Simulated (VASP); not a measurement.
Runs of VASP 6.6.1 on GaAs. The structure is that of space group P-6m2 (No. 187), or close to it. The cells are those of the table. 

```tsv
cell	gap on the mesh (eV)
a = 4.151, b = 4.151, c = 28.000 Å, angles 90.0, 90.0, 120.0°, 2 atoms	none
a = 3.897, b = 3.897, c = 28.000 Å, angles 90.0, 90.0, 120.0°, 2 atoms	0.96
a = 3.770, b = 3.770, c = 28.000 Å, angles 90.0, 90.0, 120.0°, 2 atoms	1.89
a = 4.024, b = 4.024, c = 28.000 Å, angles 90.0, 90.0, 120.0°, 2 atoms	(a)
```

Alike in all rows: task single point; level LDA; potentials or basis VASP PAW LDA potentials, release 64 (Ga_d, As); no spin polarisation; k mesh 12 × 12 × 1; cutoff (eV) 400; smearing gaussian 0.02 eV.

Q: Fill in the values left out.

A: (a) 0.11.

Caveats: semilocal functionals underestimate gaps, and a narrow one can read as zero (at least some runs).

A k mesh can miss the band edges, and the runs leave out spin-orbit coupling on As, Ga.

A gap of «none» marks levels without a gap at the run's occupations.

Run times: 4 timed runs behind this (LDA single point; inputs of 2 atoms) took 1.9 to 2.5 min of wall time each, on one MPI rank of Intel Xeon (Emerald Rapids) or Intel Xeon 8481C. Launch command: `mpirun -np 1 vasp_std > vasp.out`. The hosts were shared with other jobs.
